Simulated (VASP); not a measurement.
# In2GeS2 (I4/mmm) in VASP: relaxation of cell and atoms with PBE

Aim: the relaxation of cell and atoms of In2GeS2 with PBE.

Program: VASP 6.6.1. These are calculated values, not measurements. Logs are shortened: lines on timing, memory, paths and dates and some standing lists are left out, and cuts for length are marked.

## (1) The cell of the first run

The structure is tetragonal, space group I4/mmm (No. 139). Conventional cell: a = 5.280 Å, b = 5.280 Å, c = 8.613 Å, α = 90.00°, β = 90.00°, γ = 90.00°. Within 3.6 Å of In (site symmetry 4mm) lie 4 S at 2.74 Å and 1 In at 2.81 Å and 1 Ge at 2.90 Å. Within 3.8 Å of Ge (site symmetry 4/mmm) lie 2 In at 2.90 Å and 8 S at 3.41 Å. Within 3.8 Å of S (site symmetry -4m2) lie 4 In at 2.74 Å and 4 Ge at 3.41 Å and 4 S at 3.73 Å.

The cell was generated, and may not be a known phase.

## (2) Relaxation of cell and atoms, PBE

Input file INCAR:

```
SYSTEM = In2GeS2
ALGO     = Normal         ! electronic algorithm
EDIFF    = 1E-7           ! SCF threshold, eV
EDIFFG   = -0.01          ! ionic threshold
ENCUT    = 500            ! plane-wave cutoff, eV
GGA      = PE             ! functional
GGA_COMPAT= .False.      
IBRION   = 2              ! ionic algorithm
ISIF     = 3              ! what is computed and relaxed
ISMEAR   = 0              ! smearing method
LASPH    = .True.         ! aspherical terms in the spheres
LCHARG   = .False.        ! write CHGCAR
LREAL    = .False.        ! projectors in reciprocal space
LWAVE    = .False.        ! write WAVECAR
NELM     = 120            ! most SCF steps
NELMIN   = 4            
NSW      = 100            ! ionic steps
PREC     = Accurate       ! precision mode
SIGMA    = 0.1            ! smearing width, eV
```

Input file KPOINTS:

```
k-points
0
Gamma
  10 10 10
  0 0 0
```

Input file POSCAR:

```
In2GeS2
1.0
   -2.6402252661      2.6402252661      4.3062888305
    2.6402252661     -2.6402252661      4.3062888305
    2.6402252661      2.6402252661     -4.3062888305
In Ge S
2 1 2
Direct
    0.6631450637      0.6631450637      0.0000000000
    0.3368549363      0.3368549363      0.0000000000
    0.0000000000      0.0000000000      0.0000000000
    0.7500000000      0.2500000000      0.5000000000
    0.2500000000      0.7500000000      0.5000000000
```

Potentials or basis: VASP PAW PBE potentials, release 64 (In_d, Ge_d, S).

The run is started by

```
cat potpaw_PBE.64/In_d/POTCAR potpaw_PBE.64/Ge_d/POTCAR potpaw_PBE.64/S/POTCAR > POTCAR
mpirun -np 1 vasp_std > vasp.out
```

OUTCAR:

```text
SYSTEM = In2GeS2
   EDIFF = 1E-7
   EDIFFG = -0.01
   ENCUT = 500
   GGA = PE
   IBRION = 2
   ISIF = 3
   ISMEAR = 0
   LASPH = .True.
   LREAL = .False.
   NELM = 120
   NELMIN = 4
   NSW = 100
   PREC = Accurate

 ion  position               nearest neighbor table
   1  0.663  0.663  0.000-   5 2.74   4 2.74   4 2.74   5 2.74   2 2.81   3 2.90   2 4.02   2 4.02
                             2 4.02   2 4.02
   2  0.337  0.337  0.000-   5 2.74   4 2.74   4 2.74   5 2.74   1 2.81   3 2.90   1 4.02   1 4.02
                             1 4.02   1 4.02
   3  0.000  0.000  0.000-   1 2.90   2 2.90
   4  0.750  0.250  0.500-   2 2.74   1 2.74   2 2.74   1 2.74
   5  0.250  0.750  0.500-   2 2.74   1 2.74   2 2.74   1 2.74

  LATTYP: Found a body centered tetragonal cell.
 ALAT       =     5.2804505322
 C/A-ratio  =     1.6310308388

  Lattice vectors:

 A1 = (  -2.6402252661,   2.6402252661,   4.3062888305)
 A2 = (   2.6402252661,  -2.6402252661,   4.3062888305)
 A3 = (   2.6402252661,   2.6402252661,  -4.3062888305)

Analysis of symmetry for initial positions (statically):
=====================================================================
 Subroutine PRICEL returns:
 Original cell was already a primitive cell.

 Routine SETGRP: Setting up the symmetry group for a
 body centered tetragonal supercell.

 Subroutine GETGRP returns: Found 16 space group operations
 (whereof 16 operations were pure point group operations)
 out of a pool of 16 trial point group operations.

The static configuration has the point symmetry D_4h.

Analysis of symmetry for dynamics (positions and initial velocities):
=====================================================================
 Subroutine PRICEL returns:
 Original cell was already a primitive cell.

 Routine SETGRP: Setting up the symmetry group for a
 body centered tetragonal supercell.

 Subroutine GETGRP returns: Found 16 space group operations
 (whereof 16 operations were pure point group operations)
 out of a pool of 16 trial point group operations.

The dynamic configuration has the point symmetry D_4h.

 Subroutine INISYM returns: Found 16 space group operations
 (whereof 16 operations are pure point group operations),
 and found     1 'primitive' translations

----------------------------------------------------------------------------------------

                                     Primitive cell

  volume of cell :     120.0729

  direct lattice vectors                    reciprocal lattice vectors
    -2.640225266  2.640225266  4.306288830     0.000000000  0.189377780  0.116109258
     2.640225266 -2.640225266  4.306288830     0.189377780  0.000000000  0.116109258
     2.640225266  2.640225266 -4.306288830     0.189377780  0.189377780  0.000000000

  length of vectors
     5.699623005  5.699623005  5.699623005     0.222138028  0.222138028  0.267820625

  position of ions in fractional coordinates (direct lattice)
     0.663145064  0.663145064  0.000000000
     0.336854936  0.336854936  0.000000000
     0.000000000  0.000000000  0.000000000
     0.750000000  0.250000000  0.500000000
     0.250000000  0.750000000  0.500000000

  ion indices of the primitive-cell ions
   primitive index   ion index
                 1           1
                 2           2
                 3           3
                 4           4
                 5           5

----------------------------------------------------------------------------------------

 KPOINTS: k-points

Automatic generation of k-mesh.
 Grid dimensions read from file:
 generate k-points for:   10   10   10

 Generating k-lattice:

  Cartesian coordinates                     Fractional coordinates (reciprocal lattice)
     0.000000000  0.018937778  0.011610926     0.100000000 -0.000000000  0.000000000
     0.018937778  0.000000000  0.011610926    -0.000000000  0.100000000  0.000000000
     0.018937778  0.018937778  0.000000000     0.000000000  0.000000000  0.100000000

  Length of vectors
     0.022213803  0.022213803  0.026782063

  Shift w.r.t. Gamma in fractional coordinates (k-lattice)
     0.000000000  0.000000000  0.000000000

 Subroutine IBZKPT returns following result:
 ===========================================

 Found    102 irreducible k-points:

 Following reciprocal coordinates:
            Coordinates               Weight
  0.000000  0.000000  0.000000      1.000000
  0.100000  0.000000 -0.000000      8.000000
  0.200000  0.000000 -0.000000      8.000000
  0.300000  0.000000 -0.000000      8.000000
  0.400000  0.000000  0.000000      8.000000
  0.500000  0.000000 -0.000000      4.000000
[... 16 lines left out ...]
  0.300000  0.300000 -0.000000      8.000000
  0.400000  0.300000 -0.000000     16.000000
 [... further k-points ...]
   k-points           NKPTS =    102   k-points in BZ     NKDIM =    102   number of bands    NBANDS=     31
   number of dos      NEDOS =    301   number of ions     NIONS =      5
   total plane-waves  NPLWV =  74088
   dimension x,y,z NGX =    42 NGY =   42 NGZ =   42
   dimension x,y,z NGXF=    84 NGYF=   84 NGZF=   84
   ions per type =               2   1   2
   NGX,Y,Z   is equivalent  to a cutoff of  12.25, 12.25, 12.25 a.u.
   NGXF,Y,Z  is equivalent  to a cutoff of  24.50, 24.50, 24.50 a.u.
 SYSTEM =  In2GeS2
   PREC   = accura    normal or accurate (medium, high low for compatibility)
   ISTART =      0    job   : 0-new  1-cont  2-samecut
   ICHARG =      2    charge: 1-file 2-atom 10-const
   ISPIN  =      1    spin polarized calculation?
   LNONCOLLINEAR =      F non collinear calculations
   LSORBIT =      F    spin-orbit coupling
   LASPH  =      T    aspherical Exc in radial PAW
   ENCUT  =  500.0 eV  36.75 Ry    6.06 a.u.  10.39 10.39 10.39*2*pi/ulx,y,z
   NELM   =    120;   NELMIN=  4; NELMDL= -5     # of ELM steps
   EDIFF  = 0.1E-06   stopping-criterion for ELM
   LREAL  =      F    real-space projection
   EDIFFG = -.1E-01   stopping-criterion for IOM
   NSW    =    100    number of steps for IOM
   IBRION =      2    ionic relax: 0-MD 1-quasi-New 2-CG
   NFREE  =      1    steps in history (QN), initial steepest desc. (CG)
   ISIF   =      3    stress and relaxation
   ISYM   =      2    0-nonsym 1-usesym 2-fastsym
   POTIM  = 0.5000    time-step for ionic-motion
   TEBEG  =    0.0;   TEEND  =   0.0 temperature during run
   PSTRESS=    0.0 pullay stress
   NELECT =      52.0000    total number of electrons
   NUPDOWN=      -1.0000    fix difference up-down
   EMIN   =  10.00;   EMAX   =-10.00  energy-range for DOS
   EFERMI =   0.00;   METHOD = LEGACY
   ISMEAR =     0;   SIGMA  =   0.10  broadening in eV -4-tet -1-fermi 0-gaus
   EFERMI_NEDOS =   21; number of points for ismear=-14 and -15
   IALGO  =     38    algorithm
   IMIX   =      4    mixing-type and parameters
     AMIX     =   0.40;   BMIX     =  1.00
     AMIX_MAG =   1.60;   BMIX_MAG =  1.00
  volume/ion in A,a.u.               =      24.01       162.06
  Fermi-wavevector in a.u.,A,eV,Ry     =   1.238590  2.340596 20.872769  1.534105
  Thomas-Fermi vector in A             =   2.373109
   LORBIT       =      0    0 simple, 1 ext, 2 COOP (PROOUT), +10 PAW based schemes
   GGA     = PE    functional components
   LHFCALC =     F    Hartree Fock is set to
   AEXX    =    0.0000 exact exchange contribution
   IVDW    =     0    specifies the selected vdW correction
   LEPSILON=     F    determine dielectric tensor
   LRPA    =     F    only Hartree local field effects (RPA)
 conjugate gradient relaxation of ions
 non-spin polarized calculation
 Gauss-broadening in eV      SIGMA  =   0.10
  energy-cutoff  :      500.00
  volume of cell :      120.07
 maximum number of plane-waves:      3079
 NGX is ok and might be reduce to    42
   NGX = 21   NGY = 21   NGZ = 21

--------------------------------------- Ionic step        1  -------------------------------------------

 number of electron      52.0000004 magnetization

 Free energy of the ion-electron system (eV)
  ---------------------------------------------------
  ext. energy  EPLUGINS =         0.00000000
  ---------------------------------------------------
  free energy    TOTEN  =       -17.55552051 eV

  energy without entropy =      -17.53772904  energy(sigma->0) =      -17.54662478

------------------------ aborting loop because EDIFF is reached ----------------------------------------

  FORCE on cell =-STRESS in cart. coord.  units (eV):
  Direction    XX          YY          ZZ          XY          YZ          ZX
  --------------------------------------------------------------------------------------
  -------------------------------------------------------------------------------------
  Total        0.0758128      0.0758128     -0.2096861      0.0000000      0.0000000     -0.0000000
  in kB        1.0115977      1.0115977     -2.7979191      0.0000000      0.0000000     -0.0000000
  external PRESSURE =      -0.2582413 kB  Pullay stress =       0.0000000 kB
[... 141 lines left out ...]
  energy  without entropy=      -17.5384252796  energy(sigma->0) =      -17.54734348

--------------------------------------- Ionic step        5  -------------------------------------------

 number of electron      52.0000008 magnetization

 Free energy of the ion-electron system (eV)
  ---------------------------------------------------
  ext. energy  EPLUGINS =         0.00000000
  ---------------------------------------------------
  free energy    TOTEN  =       -17.55637316 eV

  energy without entropy =      -17.53855783  energy(sigma->0) =      -17.54746549

 E-fermi :   5.7655     XC(G=0):  -9.7736

 val. band max:        5.7609309710   @ k =  -0.4000   0.4000   0.1000
 cond. band min:       5.7668679696   @ k =   0.2000   0.2000   0.2000
 fundamental gap:      0.0059369986
 Fermi energy:         5.7654562437

 k-point     1 :       0.0000    0.0000    0.0000
  band No.  band energies     occupation
      1     -19.8721      2.00000
      2     -19.8689      2.00000
      3     -19.7585      2.00000
      4     -19.7585      2.00000
      5     -19.7336      2.00000
      6      -9.1999      2.00000
[... 805 lines left out ...]
     30       9.0027      0.00000
     31       9.6021      0.00000

 [... further k-points ...]

------------------------ aborting loop because EDIFF is reached ----------------------------------------

  FORCE on cell =-STRESS in cart. coord.  units (eV):
  Direction    XX          YY          ZZ          XY          YZ          ZX
  --------------------------------------------------------------------------------------
  -------------------------------------------------------------------------------------
  Total       -0.0301882     -0.0301882     -0.0277348      0.0000000      0.0000000      0.0000000
  in kB       -0.4020146     -0.4020146     -0.3693427      0.0000000      0.0000000      0.0000000
  external PRESSURE =      -0.3911240 kB  Pullay stress =       0.0000000 kB
[... 20 lines left out ...]
  FREE ENERGIE OF THE ION-ELECTRON SYSTEM (eV)
  ---------------------------------------------------
  free  energy   TOTEN  =       -17.5563731608 eV

  energy  without entropy=      -17.5385578279  energy(sigma->0) =      -17.54746549

 reached required accuracy - stopping structural energy minimisation
```

It took 46 min on 1 thread of Intel Xeon 8259CL, shared host; peak memory 0.51 GiB.

Results:

* Free energy: -17.5564 eV
* Relaxed volume: 24.06 Å³/atom
* Relaxed cell: a = 5.690 Å, b = 5.690 Å, c = 5.690 Å, α = 124.46°, β = 124.46°, γ = 82.43°
* Space group after relaxing (to 0.1 Å): I4/mmm (No. 139)
* Energy gained by relaxing: 0.2 meV/atom
* Ionic steps: 5
* Pressure after relaxing: 0.0 GPa
* Largest force after relaxing: 0.009 eV/Å
* Band gap on the k mesh: zero (bands 26 and 27 overlap by 1.05 eV)

Forces on the atoms (eV/Å):
```
In   0.000  0.000 -0.009
In   0.000  0.000  0.009
Ge   0.000  0.000  0.000
S    0.000  0.000  0.000
S    0.000  0.000  0.000
```

The path:
| step | energy change (eV) | largest force (eV/Å) | pressure (GPa) | volume (Å³) |
| --- | --- | --- | --- | --- |
| 1 | 0.0000 | 0.0010 | -0.03 | 120.07 |
| 2 | -0.0004 | 0.0227 | 0.01 | 120.01 |
| 3 | -0.0005 | 0.0430 | 0.04 | 119.94 |
| 4 | -0.0007 | 0.0283 | 0.02 | 120.05 |
| 5 | -0.0009 | 0.0090 | -0.04 | 120.31 |

Final structure:
```
CELL_PARAMETERS angstrom
-2.65091 2.65091 4.28012
2.65091 -2.65091 4.28012
2.65091 2.65091 -4.28012
ATOMIC_POSITIONS crystal
In 0.66418 0.66418 0.00000
In 0.33582 0.33582 0.00000
Ge 0.00000 0.00000 0.00000
S 0.75000 0.25000 0.50000
S 0.25000 0.75000 0.50000
```

Caveat: spin-orbit coupling is left out, which moves the levels of the heavy elements.
